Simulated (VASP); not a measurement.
# B15HN16 (a cell with a defect) in VASP: single point with PBE

Aim: the single point of B15HN16 (a cell with a defect) with PBE.

Program: VASP 6.6.1. These are calculated values, not measurements. Logs are shortened: lines on timing, memory, paths and dates and some standing lists are left out, and cuts for length are marked.

**1. The cell of the first run**

The cell holds a defect, 32 atoms: a = 6.277 Å, b = 6.277 Å, c = 6.277 Å, α = 109.47°, β = 109.47°, γ = 109.47°.

**2. Single point, PBE, collinear spin**

Input file INCAR:

```
  ALGO = Normal
  EDIFF = 1E-6
  ENCUT = 520
  GGA = PE
  GGA_COMPAT = False
  ISIF = 2
  ISMEAR = 0
  ISPIN = 2
  LASPH = True
  LCHARG = False
  LORBIT = 11
  LREAL = Auto
  LWAVE = False
  MAGMOM = 0 0 0 0 0 0 0 0 0 0 0 0 0 0 0 0 0.02 0.02 0.02 0.02 0.16 0.16 0.02 0.02 0.16 0.02 0 0.02 0.02 0 0 0
  NBANDS = 89
  NELECT = 127.0
  NELM = 200
  NUPDOWN = 1.0
  PREC = Accurate
  SIGMA = 0.01
```

Input file KPOINTS:

```
Automatic mesh
0
Gamma
  1 1 1
  0.25 0.25 0.25
```

Input file POSCAR:

```
B15HN16
1.0
   -3.6241103800      3.6241103800     -3.6241103800
    3.6241103800      3.6241103800      3.6241103800
    3.6241103800     -3.6241103800     -3.6241103800
B N H
15 16 1
Direct
   -0.0028026812     -0.0028026812     -0.0037556139
    0.0055411536      0.2511740600      0.7516734302
    0.0055411536      0.5016734302      0.5011740600
   -0.0028026812      0.7462443861      0.2471973188
    0.2511740600      0.0055411536      0.7516734302
    0.2511740600      0.5016734302      0.2555411536
    0.2502364981      0.7500071365      0.0000071365
    0.5016734302      0.0055411536      0.5011740600
    0.5016734302      0.2511740600      0.2555411536
    0.4956551543      0.4956551543     -0.0026358594
    0.4956551543      0.7473641406      0.7456551543
    0.7462443861     -0.0028026812      0.2471973188
    0.7500071365      0.2502364981      0.0000071365
    0.7473641406      0.4956551543      0.7456551543
    0.7500071365      0.7500071365      0.5002364981
   -0.0162201906     -0.0162201906      0.2337798094
   -0.0011121104      0.2500164199      0.0027956425
    0.0050371073      0.5022472992      0.7522472992
   -0.0011121104      0.7527956425      0.5000164199
    0.2500164199     -0.0011121104      0.0027956425
    0.2510709278      0.2510709278      0.7735714662
    0.2510709278      0.5235714662      0.5010709278
    0.2500164199      0.7527956425      0.2488878896
    0.5022472992      0.0050371073      0.7522472992
    0.5235714662      0.2510709278      0.5010709278
    0.5022472992      0.5022472992      0.2550371073
    0.4980699056      0.7491203056     -0.0008796944
    0.7527956425     -0.0011121104      0.5000164199
    0.7527956425      0.2500164199      0.2488878896
    0.7491203056      0.4980699056     -0.0008796944
    0.7491203056      0.7491203056      0.7480699056
    0.1489252108      0.1489252108      0.3989252108
```

Potentials or basis: VASP PAW PBE potentials, release 64 (B, N, H).

Launch:

```bash
$ cat potpaw_PBE.64/B/POTCAR potpaw_PBE.64/N/POTCAR potpaw_PBE.64/H/POTCAR > POTCAR
$ mpirun -np 1 vasp_std > vasp.out
```

OUTCAR:

```text
EDIFF = 1E-6
   ENCUT = 520
   GGA = PE
   ISIF = 2
   ISMEAR = 0
   ISPIN = 2
   LASPH = True
   LORBIT = 11
   LREAL = Auto
   NELECT = 127.0
   NELM = 200
   NUPDOWN = 1.0
   PREC = Accurate

 ion  position               nearest neighbor table
   1  0.997  0.997  0.996-  16 1.55  31 1.56  20 1.57  17 1.57
   2  0.006  0.251  0.752-  21 1.50  18 1.58  28 1.58  17 1.59
   3  0.006  0.502  0.501-  22 1.50  18 1.58  29 1.58  19 1.59
   4  0.997  0.746  0.247-  16 1.55  30 1.56  23 1.57  19 1.57
   5  0.251  0.006  0.752-  21 1.50  24 1.58  19 1.58  20 1.59
   6  0.251  0.502  0.256-  22 1.50  26 1.58  17 1.58  23 1.59
[... 12 lines left out ...]
  19  0.999  0.753  0.500-  15 1.56   4 1.57   5 1.58   3 1.59
  20  0.250  0.999  0.003-   7 1.56   1 1.57   9 1.58   5 1.59
  21  0.251  0.251  0.774-  10 1.50   5 1.50   2 1.50
  22  0.251  0.524  0.501-  11 1.50   6 1.50   3 1.50
  23  0.250  0.753  0.249-   7 1.56   4 1.57   8 1.58   6 1.59
  24  0.502  0.005  0.752-  13 1.55   8 1.58   5 1.58  11 1.59
  25  0.524  0.251  0.501-  14 1.50   9 1.50   8 1.50
  26  0.502  0.502  0.255-  15 1.55   9 1.58   6 1.58  10 1.59
  27  0.498  0.749  0.999-  12 1.56   7 1.56  11 1.58  10 1.58
  28  0.753  0.999  0.500-  15 1.56  12 1.57   2 1.58   8 1.59
  29  0.753  0.250  0.249-  13 1.56  12 1.57   3 1.58   9 1.59
  30  0.749  0.498  0.999-   4 1.56  13 1.56  10 1.58  14 1.58
  31  0.749  0.749  0.748-   1 1.56  15 1.56  14 1.58  11 1.58
  32  0.149  0.149  0.399-  16 1.04

  LATTYP: Found a body centered cubic cell.
 ALAT       =     7.2482207600

  Lattice vectors:

 A1 = (  -3.6241103800,   3.6241103800,  -3.6241103800)
 A2 = (   3.6241103800,   3.6241103800,   3.6241103800)
 A3 = (   3.6241103800,  -3.6241103800,  -3.6241103800)

Analysis of symmetry for initial positions (statically):
=====================================================================
 Subroutine PRICEL returns:
 Original cell was already a primitive cell.

 Routine SETGRP: Setting up the symmetry group for a
 body centered cubic supercell.

 Subroutine GETGRP returns: Found  6 space group operations
 (whereof  2 operations were pure point group operations)
 out of a pool of 48 trial point group operations.

The static configuration has the point symmetry C_1h.
 The point group associated with its full space group is C_3v.

Analysis of symmetry for dynamics (positions and initial velocities):
=====================================================================
 Subroutine PRICEL returns:
 Original cell was already a primitive cell.

 Routine SETGRP: Setting up the symmetry group for a
 body centered cubic supercell.

 Subroutine GETGRP returns: Found  6 space group operations
 (whereof  2 operations were pure point group operations)
 out of a pool of 48 trial point group operations.

The dynamic configuration has the point symmetry C_1h.
 The point group associated with its full space group is C_3v.

Analysis of structural, dynamic, and magnetic symmetry:
=====================================================================
 Subroutine PRICEL returns:
 Original cell was already a primitive cell.

 Routine SETGRP: Setting up the symmetry group for a
 body centered cubic supercell.

 Subroutine GETGRP returns: Found  6 space group operations
 (whereof  2 operations were pure point group operations)
 out of a pool of 48 trial point group operations.

The overall configuration has the point symmetry C_1h.
 The point group associated with its full space group is C_3v.

 Subroutine INISYM returns: Found  6 space group operations
 (whereof  2 operations are pure point group operations),
 and found     1 'primitive' translations

----------------------------------------------------------------------------------------

                                     Primitive cell

  volume of cell :     190.3988

  direct lattice vectors                    reciprocal lattice vectors
[... 104 lines left out ...]
  0.250000  0.250000  0.250000      2.000000
   k-points           NKPTS =      1   k-points in BZ     NKDIM =      1   number of bands    NBANDS=     89
   number of dos      NEDOS =    301   number of ions     NIONS =     32
   total plane-waves  NPLWV = 110592
   dimension x,y,z NGX =    48 NGY =   48 NGZ =   48
   dimension x,y,z NGXF=    96 NGYF=   96 NGZF=   96
   ions per type =              15  16   1
   NGX,Y,Z   is equivalent  to a cutoff of  12.71, 12.71, 12.71 a.u.
   NGXF,Y,Z  is equivalent  to a cutoff of  25.42, 25.42, 25.42 a.u.
 SYSTEM =  unknown system
   PREC   = accura    normal or accurate (medium, high low for compatibility)
   ISTART =      0    job   : 0-new  1-cont  2-samecut
   ICHARG =      2    charge: 1-file 2-atom 10-const
   ISPIN  =      2    spin polarized calculation?
   LNONCOLLINEAR =      F non collinear calculations
   LSORBIT =      F    spin-orbit coupling
   LASPH  =      T    aspherical Exc in radial PAW
   ENCUT  =  520.0 eV  38.22 Ry    6.18 a.u.  11.67 11.67 11.67*2*pi/ulx,y,z
   NELM   =    200;   NELMIN=  2; NELMDL= -5     # of ELM steps
   EDIFF  = 0.1E-05   stopping-criterion for ELM
   LREAL  =      T    real-space projection
   EDIFFG = 0.1E-04   stopping-criterion for IOM
   NSW    =      0    number of steps for IOM
   IBRION =     -1    ionic relax: 0-MD 1-quasi-New 2-CG
   NFREE  =      0    steps in history (QN), initial steepest desc. (CG)
   ISIF   =      2    stress and relaxation
   ISYM   =      2    0-nonsym 1-usesym 2-fastsym
   POTIM  = 0.5000    time-step for ionic-motion
   TEBEG  =    0.0;   TEEND  =   0.0 temperature during run
   PSTRESS=    0.0 pullay stress
   NELECT =     127.0000    total number of electrons
   NUPDOWN=       1.0000    fix difference up-down
   EMIN   =  10.00;   EMAX   =-10.00  energy-range for DOS
   EFERMI =   0.00;   METHOD = LEGACY
   ISMEAR =     0;   SIGMA  =   0.01  broadening in eV -4-tet -1-fermi 0-gaus
   EFERMI_NEDOS =   21; number of points for ismear=-14 and -15
   IALGO  =     38    algorithm
   IMIX   =      4    mixing-type and parameters
     AMIX     =   0.40;   BMIX     =  1.00
     AMIX_MAG =   1.60;   BMIX_MAG =  1.00
  volume/ion in A,a.u.               =       5.95        40.15
  Fermi-wavevector in a.u.,A,eV,Ry     =   1.430391  2.703046 27.837756  2.046017
  Thomas-Fermi vector in A             =   2.550241
   LORBIT       =     11    0 simple, 1 ext, 2 COOP (PROOUT), +10 PAW based schemes
   GGA     = PE    functional components
   LHFCALC =     F    Hartree Fock is set to
   AEXX    =    0.0000 exact exchange contribution
   IVDW    =     0    specifies the selected vdW correction
   LEPSILON=     F    determine dielectric tensor
   LRPA    =     F    only Hartree local field effects (RPA)
 spin polarized calculation
 Gauss-broadening in eV      SIGMA  =   0.01
  energy-cutoff  :      520.00
  volume of cell :      190.40
 maximum number of plane-waves:      5072
 NGX is ok and might be reduce to    48

 number of electron     127.0000017 magnetization       1.0000007

 Free energy of the ion-electron system (eV)
  ---------------------------------------------------
  ext. energy  EPLUGINS =         0.00000000
  ---------------------------------------------------
  free energy    TOTEN  =      -261.41113532 eV

  energy without entropy =     -261.40549343  energy(sigma->0) =     -261.40831438

 E-fermi :   7.8970     XC(G=0): -12.6850

 val. band max:        7.8970235373   @ k =   0.2500   0.2500   0.2500
 cond. band min:       7.8970235411   @ k =   0.2500   0.2500   0.2500
 fundamental gap:      0.0000000038
 Fermi energy:         7.4755817331

 spin component 1

 k-point     1 :       0.2500    0.2500    0.2500
  band No.  band energies     occupation
      1     -11.9460      1.00000
      2     -11.7920      1.00000
      3     -11.7920      1.00000
      4     -11.3398      1.00000
      5      -9.0988      1.00000
      6      -8.7066      1.00000
[... 67 lines left out ...]
     74      15.0833      0.00000
     75      15.0879      0.00000
 Fermi energy:         7.8970235392

 spin component 2

 k-point     1 :       0.2500    0.2500    0.2500
  band No.  band energies     occupation
      1     -11.9276      1.00000
      2     -11.7468      1.00000
      3     -11.7468      1.00000
      4     -11.2638      1.00000
      5      -9.0638      1.00000
      6      -8.6747      1.00000
[... 67 lines left out ...]
     74      15.0961      0.00000
     75      15.1142      0.00000
 [bands above 75 left out]

------------------------ aborting loop because EDIFF is reached ----------------------------------------

  FORCE on cell =-STRESS in cart. coord.  units (eV):
  Direction    XX          YY          ZZ          XY          YZ          ZX
  --------------------------------------------------------------------------------------
  -------------------------------------------------------------------------------------
  Total       18.2626298     18.2626298     18.2626298     -0.1870337      0.1870337      0.1870337
  in kB      153.6772769    153.6772769    153.6772769     -1.5738604      1.5738604      1.5738604
  external PRESSURE =     153.6772769 kB  Pullay stress =       0.0000000 kB

 VOLUME and BASIS-vectors are now :
 -----------------------------------------------------------------------------
  energy-cutoff  :      520.00
  volume of cell :      190.40
      direct lattice vectors                 reciprocal lattice vectors
    -3.624110380  3.624110380 -3.624110380     0.000000000  0.137964893 -0.137964893
     3.624110380  3.624110380  3.624110380     0.137964893  0.137964893  0.000000000
     3.624110380 -3.624110380 -3.624110380     0.137964893  0.000000000 -0.137964893

 POSITION                                       TOTAL-FORCE (eV/Angst)
 -----------------------------------------------------------------------------------
      3.61050      3.61741     -3.61050         0.001133      0.000718     -0.001133
      3.61435     -1.79378     -1.83395         0.007143     -0.007911      0.015800
      3.61435      0.02189     -0.01827         0.007143     -0.015800      0.007911
     -0.01361      5.42255     -1.80535         0.001133      0.001133     -0.000718
      1.83395     -1.79378     -3.61435        -0.015800     -0.007911     -0.007143
      1.83395      1.80229     -0.01827        -0.015800      0.007143      0.007911
[... 24 lines left out ...]
      2.71109      2.71870     -2.71109        -0.001630     -0.001609      0.001630
      1.44575     -0.36631     -1.44575        -0.003967     -0.003967      0.003967
 -----------------------------------------------------------------------------------
    total drift:                               -0.000877     -0.000876      0.000877

  FREE ENERGIE OF THE ION-ELECTRON SYSTEM (eV)
  ---------------------------------------------------
  free  energy   TOTEN  =      -261.4111353241 eV

  energy  without entropy=     -261.4054934282  energy(sigma->0) =     -261.40831438

 total charge

# of ion       s       p       d       tot
------------------------------------------
    1        0.679   1.385   0.000   2.064
    2        0.678   1.380   0.000   2.058
    3        0.678   1.380   0.000   2.058
    4        0.679   1.385   0.000   2.064
    5        0.678   1.380   0.000   2.058
    6        0.678   1.380   0.000   2.058
[... 24 lines left out ...]
   31        1.211   2.772   0.000   3.984
   32        0.604   0.098   0.000   0.702
--------------------------------------------------
tot         30.249  65.145   0.000  95.394

 magnetization (x)

# of ion       s       p       d       tot
------------------------------------------
    1       -0.000  -0.000   0.000  -0.000
    2       -0.001  -0.002   0.000  -0.004
    3       -0.001  -0.002   0.000  -0.004
    4       -0.000  -0.000   0.000  -0.000
    5       -0.001  -0.002   0.000  -0.004
    6       -0.001  -0.002   0.000  -0.004
[... 24 lines left out ...]
   31        0.000   0.005   0.000   0.005
   32       -0.000  -0.000   0.000  -0.000
--------------------------------------------------
tot          0.023   0.731   0.000   0.755
```

It took 96 s on 1 thread of Intel Xeon (Emerald Rapids), shared host; peak memory 0.4 GiB.

What came out:

```
Free energy                                           : -261.4111 eV
Largest force                                         : 0.037 eV/Å
Net moment                                            : 1.00 μB per cell
Site moments                                          : B -0.00, +0.00, -0.01 (each value once); N +0.01, +0.03, +0.02, +0.18 (each value once); H -0.00 μB
Valence electrons inside the program's atomic spheres : B 2.06, 2.08 (each value once); N 4.06, 3.97, 3.98 (each value once); H 0.70
```

Forces in eV/Å, atoms in the order of the input:
```
B    0.001  0.001 -0.001
B    0.007 -0.008  0.016
B    0.007 -0.016  0.008
B    0.001  0.001 -0.001
B   -0.016 -0.008 -0.007
B   -0.016  0.007  0.008
B    0.000  0.002 -0.002
B   -0.008 -0.016 -0.007
B   -0.008  0.007  0.016
B    0.006  0.017 -0.006
B    0.006  0.006 -0.017
B    0.001  0.001 -0.001
B    0.002  0.002  0.000
B    0.017  0.006 -0.006
B    0.002  0.000 -0.002
N    0.021  0.021 -0.021
N   -0.002  0.007  0.003
N    0.003 -0.005  0.005
N   -0.002 -0.003 -0.007
N   -0.003  0.007  0.002
N   -0.007  0.002  0.007
N   -0.007 -0.007 -0.002
N   -0.003 -0.002 -0.007
N   -0.005 -0.005 -0.003
N    0.002 -0.007  0.007
N   -0.005  0.003  0.005
N   -0.002 -0.002  0.002
N    0.007 -0.003  0.002
N    0.007 -0.002  0.003
N   -0.002 -0.002  0.002
N   -0.002 -0.002  0.002
H   -0.004 -0.004  0.004
```

Caveat: the k points lie up to 1.23 Å⁻¹ apart, too coarse for converged energies, forces and pressures; the cell carries a net charge on a neutralising background, which shifts energy and pressure; the cell is charged against a uniform background, so pressure and absolute levels hang on convention; the total moment is fixed, so each spin has its own Fermi level and the state may be an excited one.
